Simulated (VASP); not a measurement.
NaAu:

```
Na Au
1.0
    -2.11493    3.69391   -0.02191
     2.10351   -1.21721   -3.42772
    -6.35806   -3.70157   -0.01144
Na Au
2 2
Direct
  0.22727 0.47548 0.74543
  0.74662 0.49104 0.25321
  0.49036 0.99633 0.49312
  0.03575 0.03715 0.00824
```

```yaml
Program: VASP 6.6.1
Task: relaxation of cell and atoms
Functional: PBE
Potentials_or_basis: VASP PAW PBE potentials, release 64 (Na_pv, Au)
Cutoff: 500 eV
k_mesh: 4 × 4 × 2
Occupations: gaussian, width 0.1 eV
Spin: no spin polarisation
```

At the start: pressure 0.8 GPa; volume 26.93 Å³/atom.

**Question.** Where does the relaxation end?

**Answer.** Over 13 steps the energy falls by 10.5 meV/atom and the volume is 27.70 Å³/atom (+2.8 %); space group P1 (No. 1, to 0.1 Å) before, R-3m (No. 166, to 0.1 Å).

The path:
```
step  energy change (eV)  largest force (eV/Å)  pressure (GPa)  volume (Å³)
   1              0.0000                0.2634            0.75       107.74
   2             -0.0141                0.2171            0.35       109.72
   3             -0.0239                0.1487           -0.27       113.34
   4             -0.0285                0.1321           -0.21       112.79
   5             -0.0372                0.0784           -0.01       111.17
   6             -0.0279                0.1262            0.58       107.95
   7             -0.0385                0.0559            0.12       110.38
   8             -0.0385                0.0583            0.14       110.27
   9             -0.0401                0.0530            0.03       110.94
  10             -0.0406                0.0480           -0.11       111.82
  11             -0.0406                0.0492           -0.09       111.61
  12             -0.0416                0.0340           -0.03       111.22
  13             -0.0420                0.0232            0.03       110.80
```

Final structure:
```xyz
4
Lattice="-2.1625 3.7447 0.0028 2.1719 -1.2448 -3.4450 -6.4555 -3.7259 0.0347" Properties=species:S:1:pos:R:3 pbc="T T T"
Na   -4.3006   -2.4795   -1.7032
Na   -2.1455    1.2580   -1.7144
Au   -2.1394   -1.2410   -3.4190
Au   -6.4438   -1.2247   -3.4045
```

Caveat: the k points lie up to 0.45 Å⁻¹ apart in the final cell.

The PBE cell relaxation behind this (4 atoms in its input) took 3.7 min of wall time on one MPI rank of Intel Xeon 8481C. Launch command: `mpirun -np 1 vasp_std > vasp.out`. The host was shared with other jobs, which can slow a run.
